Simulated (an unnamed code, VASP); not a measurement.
Two plane-wave programs on YN

```
Y N
1.0
     3.35436    0.00000    0.00000
    -1.67718    2.90496    0.00000
     0.00000    0.00000    3.05343
Y N
1 1
Cartesian
  1.6772 0.9683 0.0000
  0.0000 1.9366 1.5267
```

Alike in both runs: functional PBE; k mesh 6 × 6 × 6; occupations gaussian, width 0.1 eV; no spin polarisation.

The unnamed code relaxed the structure, and its values are those at the end. VASP's run is a single point on that final structure, the one shown.

|  | VASP | unnamed code |
| --- | --- | --- |
| version | VASP 6.6.1 | unnamed code |
| potentials or method | VASP PAW PBE potentials, release 64 (Y_sv, N), cutoff 600 eV | scalar-relativistic, plane waves, PAW |
| valence electrons in the cell | 16 | 16 |

|  | VASP | unnamed code | unnamed code less VASP |
| --- | --- | --- | --- |
| gap on the k mesh at the Fermi level (eV) | 0.13 | 0.12 | -0.006 |
| least direct gap on the mesh (eV) | 0.13 | 0.12 | -0.006 |
| pressure (GPa) | -0.2 | 0.0 | +0.23 |

Time and hardware:

- unnamed code: 11 s of wall time on 1 thread of an Arm Neoverse V1, started by `dft run input.yaml --threads 1 --pin off --max-ram 2048MiB --backend cpu --events-out ev --progress --plain --runs-dir out`.

Each run was timed once on a shared host, so it is rough. The unnamed code's time covers its whole relaxation, of 8 steps. The unnamed code was a development build.
